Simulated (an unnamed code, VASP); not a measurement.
## Two plane-wave programs on AlGa3N4

```xyz
16
Lattice="0.0000 -3.1650 0.0000 0.0036 0.0000 -5.4785 10.5347 0.0000 0.0004" Properties=species:S:1:pos:R:3 pbc="T T T"
Al    8.6985   -1.5825   -1.8222
Al    3.5561   -1.5825   -1.8223
Ga    0.9785   -1.5825   -3.6436
Ga    6.1208   -1.5825   -3.6435
Ga    0.9762    0.0000   -0.9228
Ga    6.1186    0.0000   -0.9227
Ga    3.5541    0.0000   -4.5680
Ga    8.6965    0.0000   -4.5679
N     9.3119   -1.5825   -3.6151
N     4.1696   -1.5825   -3.6152
N     9.2998    0.0000   -0.9510
N     4.1574    0.0000   -0.9511
N     1.6030    0.0000   -4.5678
N     6.7454    0.0000   -4.5677
N     1.6567   -1.5825   -1.8227
N     6.7990   -1.5825   -1.8226
```

Alike in both runs: task single point; functional PBEsol; k mesh 8 × 5 × 3; occupations gaussian, width 0.05 eV; no spin polarisation.

```csv
,VASP,unnamed code
version,VASP 6.6.1,unnamed code
potentials or method,"VASP PAW PBE potentials, release 64 (Al, Ga_d, N)","scalar-relativistic, plane waves, PAW"
plane-wave cutoff (eV),520,420
valence electrons in the cell,124,124
```

VASP gave:

| Property | Result |
| --- | --- |
| gap on the k mesh at the Fermi level (eV) | 1.94 |
| least direct gap on the mesh (eV) | 1.94 |
| pressure (GPa) | -3.1 |
| traceless stress, the component that is largest in VASP (GPa) | -4.49 |
| rms of the force components (eV/Å) | 0.466 |

**Question.** What did the unnamed code give for the same quantities?

**Answer.** gap on the k mesh at the Fermi level (eV): 1.92; least direct gap on the mesh (eV): 1.92; pressure (GPa): -2.9; traceless stress, the component that is largest in VASP (GPa): -4.52; rms of the force components (eV/Å): 0.469.

VASP's potentials were made for PBE, not for PBEsol. Atom by atom the forces differ by 0.005 eV/Å (rms over components).

Time and hardware:

|  | VASP | unnamed code |
| --- | --- | --- |
| wall time | not given | 33 s |
| run on | 1 core | 2 threads |
| processor | Intel Xeon Platinum 8375C (Ice Lake) | Arm Neoverse V2 |
| launch command | `mpirun -np 1 vasp_std > vasp.out` | `dft run input.yaml --threads 2 --pin off --max-ram 5120MiB --backend cpu --events-out ev --progress --plain --runs-dir out` |

Each run was timed once on a host shared with other jobs, which can slow it. A time includes anything else that the run computed. The unnamed code was a development build. These times show the scale of the cost.
